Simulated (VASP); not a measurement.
HfB, 2 atoms in the cell. The structure is orthorhombic, space group Imm2 (No. 44). Conventional cell: a = 3.267 Å, b = 4.620 Å, c = 3.267 Å, α = 90.00°, β = 90.00°, γ = 90.00°. Hf (site symmetry mm2) has 6 B at 2.30 to 2.32 Å within 3.0 Å. B (site symmetry mm2) has 6 Hf at 2.30 to 2.32 Å within 3.0 Å. 

| Quantity | Value |
| --- | --- |
| Program | VASP 6.6.1 |
| Task | single point |
| Functional | PBE |
| Potentials or basis | VASP PAW PBE potentials, release 64 (Hf_pv, B) |
| Cutoff | 520 eV |
| k mesh | 6 × 6 × 6 |
| Occupations | methfessel-paxton, width 0.1 eV |
| Spin | no spin polarisation |
| Dipole correction | no |
| Further INCAR settings | ALGO = Normal; EDIFF = 1e-06; NBANDS = 14 |

Potentials or basis: VASP PAW PBE potentials, release 64 (Hf_pv, B).

Launch:

```sh
$ cat potpaw_PBE.64/Hf_pv/POTCAR potpaw_PBE.64/B/POTCAR > POTCAR
$ mpirun -np 1 vasp_std > vasp.out
```

Hardware: 1 thread of Intel(R) Xeon(R) Platinum 8488C (Sapphire Rapids) (shared host).

Q: Estimate the wall time of this run.

A: It took 6.6 s on 1 thread of Intel(R) Xeon(R) Platinum 8488C (Sapphire Rapids), with other jobs on the host, peak memory 0.15 GiB. Counts: scf iterations 12, k points 46.
